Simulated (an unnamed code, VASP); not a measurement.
## ZnO: VASP beside the unnamed code

```
Zn O
1.0
     3.27185    0.00000    0.00000
    -1.63593    2.83351    0.00000
     0.00000    0.00000   17.50000
Zn O
2 2
Direct
  0.33333 0.66667 0.25714
  0.33333 0.66667 0.49714
  0.66667 0.33333 0.25714
  0.00000 0.00000 0.49714
```

Alike in both runs: task single point; functional PBE; dispersion D3(BJ); k mesh 9 × 9 × 1; occupations gaussian, width 0.05 eV; no spin polarisation.

|  | VASP | unnamed code |
| --- | --- | --- |
| version | VASP 6.6.1 | unnamed code |
| potentials or method | VASP PAW PBE potentials, release 64 (Zn, O), cutoff 520 eV | scalar-relativistic, plane waves, PAW |
| valence electrons in the cell | 36 | 36 |

The unnamed code gave:

```
gap on the k mesh at the Fermi level (eV) : 1.34
least direct gap on the mesh (eV)         : 1.34
rms of the force components (eV/Å)        : 0.026
```

Q: What did VASP give for the same quantities?

A: gap on the k mesh at the Fermi level (eV): 1.35; least direct gap on the mesh (eV): 1.35; rms of the force components (eV/Å): 0.026.

Cost of the runs:

|  | VASP | unnamed code |
| --- | --- | --- |
| wall time | not given | 2.9 s |
| run on | 1 core | 1 thread |
| processor | Intel Xeon 8259CL | Intel Xeon 6975P-C (Granite Rapids) |
| launch command | `mpirun -np 1 vasp_std > vasp.out` | `dft run input.yaml --threads 1 --pin off --max-ram 3072MiB --backend cpu --events-out ev --progress --plain --runs-dir out` |

Each run was timed once on a host shared with other jobs, which can slow it. A time includes anything else that the run computed. The unnamed code was a development build. These times show the scale of the cost.
